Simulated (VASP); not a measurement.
YN:

```
Y N
1.0
     0.00000    2.64799    2.64799
     2.64799    0.00000    2.64799
     2.64799    2.64799    0.00000
Y N
1 1
Direct
  0.00000 0.00000 0.00000
  0.75000 0.75000 0.75000
```

Base run:

* Program: VASP 6.6.1
* Functional: RPBE
* Potentials or basis: VASP PAW PBE potentials, release 64 (Y_sv, N)
* Cutoff: 600 eV
* k mesh: 6 × 6 × 6
* Occupations: gaussian, width 0.1 eV
* Spin: no spin polarisation

Its results: band gap on the k mesh 2.13 eV, indirect (least direct gap 2.32 eV); pressure 1.1 GPa.

Question: The run is repeated on the same cell with these changes: functional from RPBE to PBE; occupations from gaussian, width 0.1 eV to methfessel-paxton, width 0.272114 eV. What comes out?

Answer: Band gap on the k mesh 2.03 eV, indirect (least direct gap 2.23 eV); pressure -1.3 GPa.

Caveats: the PAW data sets were made with another functional, which shifts forces and pressure a little (some runs).

A k mesh can miss the band edges.

Wall time of the runs with 2 atoms in the input: RPBE single point, 15 s; PBE single point, 18 s. They ran on one MPI rank of Intel Xeon 6975P-C. Launch command: `mpirun -np 1 vasp_std > vasp.out`. This isn't a like-for-like benchmark. The hosts were shared with other jobs.
